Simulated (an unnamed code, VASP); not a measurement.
## One calculation of Re, two programs

```
CELL_PARAMETERS angstrom
4.67687 2.70019 1.22359
-4.67687 2.70019 1.22359
0.00000 -5.40039 1.22359
ATOMIC_POSITIONS crystal
Re 0.58450 0.35100 0.24650
Re 0.24650 0.58450 0.35100
Re 0.35100 0.24650 0.58450
Re 0.41550 0.64900 0.75350
Re 0.75350 0.41550 0.64900
Re 0.64900 0.75350 0.41550
```

Alike in both runs: task single point; functional PBE; k mesh 6 × 6 × 6; occupations gaussian, width 0.1 eV; no spin polarisation.

|  | VASP | unnamed code |
| --- | --- | --- |
| version | VASP 6.6.1 | unnamed code |
| potentials or method | VASP PAW PBE potentials, release 64 (Re) | scalar-relativistic, plane waves, PAW |
| plane-wave cutoff (eV) | 520 | 420 |
| valence electrons in the cell | 42 | 90 |

```csv
,VASP,unnamed code,unnamed code less VASP
gap on the k mesh at the Fermi level (eV),none,none,-
rms of the force components (eV/Å),18.959,29.029,+10.0701
```

Atom by atom the forces differ by 10.076 eV/Å (rms over components). A gap of «none» marks a metal or a gap that the smearing closes. The functional is the same, so the differences come from potentials, cutoffs and numerics. VASP's potentials hold 42 valence electrons a cell and the unnamed code's 90, so a difference there can come from the potentials and not from the codes.

Spin-orbit coupling is off throughout.
